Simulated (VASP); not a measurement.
The system is Ce.

```
CELL_PARAMETERS angstrom
3.66690 0.00000 0.00000
-1.83345 3.17563 0.00000
0.00000 0.00000 11.79829
ATOMIC_POSITIONS crystal
Ce 0.00000 0.00000 0.00000
Ce 0.00000 0.00000 0.50000
Ce 0.33333 0.66667 0.25000
Ce 0.66667 0.33333 0.75000
```

This isn't the form of Ce at room conditions, which is fcc.

| Property | Result |
| --- | --- |
| Program | VASP 6.6.1 |
| Task | relaxation of cell and atoms |
| Functional | PBE |
| Potentials or basis | VASP PAW PBE potentials, release 64 (Ce) |
| Cutoff | 600 eV |
| k mesh | 6 × 6 × 2 |
| Occupations | gaussian, width 0.05 eV |
| Spin | collinear spin, ferromagnetic start |
| Starting moments | [1.0, 1.0, 1.0, 1.0] μB |

At the start: pressure -4.8 GPa; volume 34.35 Å³/atom.

Task: Where does the relaxation end?

Result: Over 7 steps the energy falls by 152.1 meV/atom and the volume is 26.99 Å³/atom (-21.4 %); space group P6_3/mmc (No. 194, to 0.1 Å) before and after; moment 0.00 μB per cell.

Step by step:
```
step  energy change (eV)  largest force (eV/Å)  pressure (GPa)  volume (Å³)
   1              0.0000                0.0000           -4.79       137.39
   2             -0.5248                0.0000           -2.56       117.96
   3             -0.5911                0.0000           -1.19       112.43
   4             -0.5620                0.0000            2.32       101.91
   5             -0.6073                0.0000           -0.04       108.45
   6             -0.6071                0.0000            0.13       107.92
   7             -0.6082                0.0000            0.05       107.95
```

Final structure:
```
Ce
1.0
     3.35712    0.00000    0.00000
    -1.67856    2.90735    0.00000
     0.00000    0.00000   11.06048
Ce
4
Direct
  0.00000 0.00000 0.00000
  0.00000 0.00000 0.50000
  0.33333 0.66667 0.25000
  0.66667 0.33333 0.75000
```

Caveat: the magnetic or orbital state may not be the lowest; the volume moved by over 15 % at a fixed basis, so the end points are rough; the moments typed at the start vanished in this run; semilocal functionals describe open f shells poorly, which spoils levels, moments and volumes.

Cost: the PBE cell relaxation behind this (4 atoms in its input) needed 42 min of wall time on one MPI rank of Intel Xeon Platinum 8488C (Sapphire Rapids). Command: `mpirun -np 1 vasp_std > vasp.out`. The host was shared with other jobs.
